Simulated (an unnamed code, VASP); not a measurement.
# One calculation of VMo3Se8, two programs

```
V Mo Se
1.0
     3.32507    0.00000    0.00000
    -1.66254    2.87960    0.00000
     0.00000    0.00000   29.82242
V Mo Se
1 3 8
Cartesian
  0.0000 0.0000 0.0000
  0.0000 1.9197 7.3659
  0.0000 1.9197 22.4565
  0.0000 0.0000 14.9112
  0.0000 0.0000 9.0334
  0.0000 0.0000 24.1239
  0.0000 1.9197 1.6020
  0.0000 1.9197 16.5786
  0.0000 0.0000 5.6985
  0.0000 0.0000 20.7890
  0.0000 1.9197 28.2204
  0.0000 1.9197 13.2438
```

Alike in both runs: task single point; functional PBE; k mesh 6 × 6 × 1; occupations gaussian, width 0.1 eV; collinear spin.

```csv
,VASP,unnamed code
version,VASP 6.6.1,unnamed code
potentials or method,"VASP PAW PBE potentials, release 64 (V_sv, Mo_sv, Se)","scalar-relativistic, plane waves, PAW"
plane-wave cutoff (eV),500,420
valence electrons in the cell,103,183
```

```csv
,VASP,unnamed code,unnamed code less VASP
gap on the k mesh at the Fermi level (eV),0.15,0.15,+0.004
least direct gap on the mesh (eV),0.69,0.69,0.000
pressure (GPa),0.2,0.0,-0.17
rms of the force components (eV/Å),0.016,0.005,-0.0111
net moment per atom (μB),0.08,0.08,0.000
size of the moment on the site where the two differ most (μB),0.97,0.90,-0.071
```

Site moments also hang on the region over which each program counts them. Atom by atom the forces differ by 0.015 eV/Å (rms over components). With one functional, cell and mesh, what is left measures potentials, basis and numerics. VASP's potentials hold 103 valence electrons a cell and the unnamed code's 183, so a difference there can come from the potentials and not from the codes.

Run times:

- unnamed code: 17 s of wall time on 4 threads of an Intel Xeon 6975P-C (Granite Rapids), started by `dft run input.yaml --threads 4 --pin off --max-ram 8192MiB --backend cpu --events-out ev --progress --plain --runs-dir out`.

Each run was timed once on a host shared with other jobs, which can slow it. A run may also have computed things that aren't shown. The unnamed code was a development build. These times show the scale of the cost.
